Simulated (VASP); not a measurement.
# CsCl (P4/mmm) in VASP: single point with r2SCAN

Aim: the single point of CsCl with r2SCAN.

Program: VASP 6.6.1. These are calculated values, not measurements. Logs are shortened: lines on timing, memory, paths and dates and some standing lists are left out, and cuts for length are marked.

## Step 1: The cell of the first run

The structure is tetragonal, space group P4/mmm (No. 123). Conventional cell: a = 4.123 Å, b = 4.123 Å, c = 3.958 Å, α = 90.00°, β = 90.00°, γ = 90.00°. Within 4.6 Å of Cs (site symmetry 4/mmm) lie 8 Cl at 3.52 Å and 6 Cs at 3.96 to 4.12 Å. Within 4.6 Å of Cl (site symmetry 4/mmm) lie 8 Cs at 3.52 Å and 6 Cl at 3.96 to 4.12 Å.

## Step 2: Single point, r2SCAN (strain +0.000 along x and y, -0.040 along z)

POSCAR reads:

```
CsCl
1.0
    4.1230000000      0.0000000000      0.0000000000
    0.0000000000      4.1230000000      0.0000000000
    0.0000000000      0.0000000000      3.9580800000
Cs Cl
1 1
Direct
    0.0000000000      0.0000000000      0.0000000000
    0.5000000000      0.5000000000      0.5000000000
```

INCAR.step1 reads:

```
ALGO = Normal ; EDIFF = 1E-4
ENCUT = 520 ; GGA = PE
ISMEAR = 0 ; LASPH = True
LCHARG = False ; LREAL = False
LWAVE = True ; NBANDS = 15
NELM = 60 ; PREC = Accurate
SIGMA = 0.05
```

INCAR.step2 reads:

```
ALGO = Normal ; EDIFF = 1E-6
ENCUT = 520 ; ISIF = 2
ISMEAR = 0 ; ISTART = 1
LASPH = True ; LCHARG = False
LMIXTAU = True ; LREAL = False
LWAVE = False ; METAGGA = R2SCAN
NBANDS = 15 ; NELM = 60
PREC = Accurate ; SIGMA = 0.05
```

KPOINTS reads:

```
k-points
0
Gamma
  6 6 6
```

Potentials or basis: VASP PAW PBE potentials, release 64 (Cs_sv, Cl).

On the command line:

```console
> cat potpaw_PBE.64/Cs_sv/POTCAR potpaw_PBE.64/Cl/POTCAR > POTCAR
> cp INCAR.step1 INCAR
> mpirun -np 1 vasp_std > vasp.out
> cp INCAR.step2 INCAR
> mpirun -np 1 vasp_std > vasp.out
```

OUTCAR:

```text
EDIFF = 1E-6
   ENCUT = 520
   ISIF = 2
   ISMEAR = 0
   ISTART = 1
   LASPH = True
   LREAL = False
   METAGGA = R2SCAN
   NELM = 60
   PREC = Accurate

 ion  position               nearest neighbor table
   1  0.000  0.000  0.000-
   2  0.500  0.500  0.500-

  LATTYP: Found a simple tetragonal cell.
 ALAT       =     4.1230000000
 C/A-ratio  =     0.9600000000

  Lattice vectors:

 A1 = (   4.1230000000,   0.0000000000,   0.0000000000)
 A2 = (   0.0000000000,   4.1230000000,   0.0000000000)
 A3 = (   0.0000000000,   0.0000000000,   3.9580800000)

Analysis of symmetry for initial positions (statically):
=====================================================================
 Subroutine PRICEL returns:
 Original cell was already a primitive cell.

 Routine SETGRP: Setting up the symmetry group for a
 simple tetragonal supercell.

 Subroutine GETGRP returns: Found 16 space group operations
 (whereof 16 operations were pure point group operations)
 out of a pool of 16 trial point group operations.

The static configuration has the point symmetry D_4h.

Analysis of symmetry for dynamics (positions and initial velocities):
=====================================================================
 Subroutine PRICEL returns:
 Original cell was already a primitive cell.

 Routine SETGRP: Setting up the symmetry group for a
 simple tetragonal supercell.

 Subroutine GETGRP returns: Found 16 space group operations
 (whereof 16 operations were pure point group operations)
 out of a pool of 16 trial point group operations.

The dynamic configuration has the point symmetry D_4h.

 Subroutine INISYM returns: Found 16 space group operations
 (whereof 16 operations are pure point group operations),
 and found     1 'primitive' translations

----------------------------------------------------------------------------------------

                                     Primitive cell

  volume of cell :      67.2839

  direct lattice vectors                    reciprocal lattice vectors
     4.123000000  0.000000000  0.000000000     0.242541838  0.000000000  0.000000000
     0.000000000  4.123000000  0.000000000     0.000000000  0.242541838  0.000000000
     0.000000000  0.000000000  3.958080000     0.000000000  0.000000000  0.252647748

  length of vectors
     4.123000000  4.123000000  3.958080000     0.242541838  0.242541838  0.252647748
[... 83 lines left out ...]
   EDIFFG = 0.1E-04   stopping-criterion for IOM
   NSW    =      0    number of steps for IOM
   IBRION =     -1    ionic relax: 0-MD 1-quasi-New 2-CG
   NFREE  =      0    steps in history (QN), initial steepest desc. (CG)
   ISIF   =      2    stress and relaxation
   ISYM   =      2    0-nonsym 1-usesym 2-fastsym
   POTIM  = 0.5000    time-step for ionic-motion
   TEBEG  =    0.0;   TEEND  =   0.0 temperature during run
   PSTRESS=    0.0 pullay stress
   NELECT =      16.0000    total number of electrons
   NUPDOWN=      -1.0000    fix difference up-down
   EMIN   =  10.00;   EMAX   =-10.00  energy-range for DOS
   EFERMI =   0.00;   METHOD = LEGACY
   ISMEAR =     0;   SIGMA  =   0.05  broadening in eV -4-tet -1-fermi 0-gaus
   EFERMI_NEDOS =   21; number of points for ismear=-14 and -15
   IALGO  =     38    algorithm
   IMIX   =      4    mixing-type and parameters
     AMIX     =   0.40;   BMIX     =  1.00
     AMIX_MAG =   1.60;   BMIX_MAG =  1.00
  volume/ion in A,a.u.               =      33.64       227.03
  Fermi-wavevector in a.u.,A,eV,Ry     =   1.014249  1.916652 13.996316  1.028700
  Thomas-Fermi vector in A             =   2.147465
   LORBIT       =      0    0 simple, 1 ext, 2 COOP (PROOUT), +10 PAW based schemes
   METAGGA = R2SCAN    functional components
   LHFCALC =     F    Hartree Fock is set to
   AEXX    =    0.0000 exact exchange contribution
   IVDW    =     0    specifies the selected vdW correction
   LEPSILON=     F    determine dielectric tensor
   LRPA    =     F    only Hartree local field effects (RPA)
 non-spin polarized calculation
 Gauss-broadening in eV      SIGMA  =   0.05
  energy-cutoff  :      520.00
  volume of cell :       67.28
 maximum number of plane-waves:      1831
 NGX is ok and might be reduce to    32
   NGX = 15   NGY = 15   NGZ = 15

 number of electron      15.9999999 magnetization

 Free energy of the ion-electron system (eV)
  ---------------------------------------------------
  ext. energy  EPLUGINS =         0.00000000
  ---------------------------------------------------
  free energy    TOTEN  =       -35.50388562 eV

  energy without entropy =      -35.50388562  energy(sigma->0) =      -35.50388562

 E-fermi :  -0.1107     XC(G=0):  -8.8712

 val. band max:       -0.3653932723   @ k =   0.0000   0.0000   0.0000
 cond. band min:       5.3346915632   @ k =   0.0000   0.0000   0.0000
 fundamental gap:      5.7000848355
 Fermi energy:        -0.1106748241

 k-point     1 :       0.0000    0.0000    0.0000
  band No.  band energies     occupation
      1     -20.3138      2.00000
      2     -13.2463      2.00000
      3      -6.4322      2.00000
      4      -6.4322      2.00000
      5      -6.2926      2.00000
      6      -0.4995      2.00000
      7      -0.4995      2.00000
      8      -0.3654      2.00000
      9       5.3347      0.00000
     10       5.4332      0.00000
     11       5.8254      0.00000
     12      10.1688      0.00000
     13      10.5640      0.00000
     14      10.5640      0.00000
[... 401 lines left out ...]
      2     -13.1935      2.00000
      3      -7.1110      2.00000
      4      -7.1025      2.00000
      5      -6.1726      2.00000
      6      -1.0644      2.00000
      7      -0.8871      2.00000
      8      -0.6499      2.00000
      9       6.4387      0.00000
     10       6.5803      0.00000
     11       8.4470      0.00000
     12       8.5452      0.00000
     13      10.2494      0.00000
     14      12.0067      0.00000
     15      12.7228      0.00000

 [... further k-points ...]
[... 5 lines left out ...]
  --------------------------------------------------------------------------------------
  -------------------------------------------------------------------------------------
  Total        0.3137263      0.3137263      0.8347217      0.0000000     -0.0000000     -0.0000000
  in kB        7.4705111      7.4705111     19.8765515      0.0000000     -0.0000000     -0.0000000
  external PRESSURE =      11.6058579 kB  Pullay stress =       0.0000000 kB

 VOLUME and BASIS-vectors are now :
 -----------------------------------------------------------------------------
  energy-cutoff  :      520.00
  volume of cell :       67.28
      direct lattice vectors                 reciprocal lattice vectors
     4.123000000  0.000000000  0.000000000     0.242541838  0.000000000  0.000000000
     0.000000000  4.123000000  0.000000000     0.000000000  0.242541838  0.000000000
     0.000000000  0.000000000  3.958080000     0.000000000  0.000000000  0.252647748

 POSITION                                       TOTAL-FORCE (eV/Angst)
 -----------------------------------------------------------------------------------
      0.00000      0.00000      0.00000         0.000000      0.000000      0.000000
      2.06150      2.06150      1.97904         0.000000      0.000000      0.000000
 -----------------------------------------------------------------------------------
    total drift:                                0.000000      0.000000     -0.000000

  FREE ENERGIE OF THE ION-ELECTRON SYSTEM (eV)
  ---------------------------------------------------
  free  energy   TOTEN  =       -35.5038856185 eV

  energy  without entropy=      -35.5038856185  energy(sigma->0) =      -35.50388562
```

OUTCAR.step1:

```text
EDIFF = 1E-4
   ENCUT = 520
   GGA = PE
   ISMEAR = 0
   LASPH = True
[... 654 lines left out ...]
 -----------------------------------------------------------------------------------
      0.00000      0.00000      0.00000         0.000000      0.000000      0.000000
      2.06150      2.06150      1.97904         0.000000      0.000000      0.000000
 -----------------------------------------------------------------------------------
    total drift:                                0.000000      0.000000     -0.000000

  FREE ENERGIE OF THE ION-ELECTRON SYSTEM (eV)
  ---------------------------------------------------
  free  energy   TOTEN  =        -6.4939088168 eV

  energy  without entropy=       -6.4939088168  energy(sigma->0) =       -6.49390882
```

OSZICAR.step1:

```text
N       E                     dE             d eps       ncg     rms          rms(c)
DAV:   1     0.908088367929E+02    0.90809E+02   -0.68081E+03  1200   0.920E+02
DAV:   2    -0.209293959032E-01   -0.90830E+02   -0.82579E+02  1729   0.162E+02
DAV:   3    -0.683374479957E+01   -0.68128E+01   -0.67777E+01  1564   0.487E+01
DAV:   4    -0.689653919621E+01   -0.62794E-01   -0.62781E-01  1480   0.558E+00
DAV:   5    -0.689723350037E+01   -0.69430E-03   -0.69429E-03  1641   0.610E-01    0.236E+00
DAV:   6    -0.653539495118E+01    0.36184E+00   -0.40287E-01  1522   0.374E+00    0.168E+00
DAV:   7    -0.649290803021E+01    0.42487E-01   -0.14827E-01  1571   0.210E+00    0.111E+00
DAV:   8    -0.649413306806E+01   -0.12250E-02   -0.18084E-02  1431   0.838E-01    0.206E-01
DAV:   9    -0.649369252312E+01    0.44054E-03   -0.21958E-03  1585   0.259E-01    0.101E-01
DAV:  10    -0.649389981755E+01   -0.20729E-03   -0.33667E-04  1368   0.127E-01    0.142E-02
DAV:  11    -0.649390881679E+01   -0.89992E-05   -0.17802E-05   880   0.302E-02
   1 F= -.64939088E+01 E0= -.64939088E+01  d E =-.248096E-13
```

It took 1.7 min on 1 thread of AMD EPYC 7R13 (Zen 3), shared host; peak memory 0.16 GiB.

What came out:

* Free energy: -35.5039 eV
* Pressure: 1.2 GPa
* Band gap on the k mesh: 5.70 eV, direct

Caveat: the cell differs from its parent crystal (strain +0.000 along x and y, -0.040 along z); the PAW data sets were made with another functional, which shifts forces and pressure a little; spin-orbit coupling is left out, which moves the levels of the heavy elements.
